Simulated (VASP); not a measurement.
AlP:

```xyz
2
Lattice="0.0000 2.7255 2.7255 2.7255 0.0000 2.7255 2.7255 2.7255 0.0000" Properties=species:S:1:pos:R:3 pbc="T T T"
P     4.0882    4.0882    4.0882
Al    0.0000    0.0000    0.0000
```

Base run:

- Program: VASP 6.6.1
- Functional: PBE
- Potentials or basis: VASP PAW PBE potentials, release 64 (P, Al)
- Cutoff: 500 eV
- k mesh: 8 × 8 × 8
- Occupations: gaussian, width 0.02 eV
- Spin: no spin polarisation

Its results: band gap on the k mesh 1.57 eV (least direct gap 3.35 eV); pressure 2.6 GPa.

Question: The run is repeated on the same cell with these changes: functional from PBE to LDA; potentials or basis from VASP PAW PBE potentials, release 64 (P, Al) to VASP PAW LDA potentials, release 64 (P, Al). What comes out?

Answer: Band gap on the k mesh 1.43 eV (least direct gap 3.16 eV); pressure -0.8 GPa.

A k mesh can miss the band edges.

Wall time of the runs with 2 atoms in the input: PBE single point, 8.3 s; LDA single point, 8.6 s. They ran on one MPI rank of Intel Xeon Platinum 8488C (Sapphire Rapids). This isn't a like-for-like benchmark. The hosts were shared with other jobs, which can slow a run.
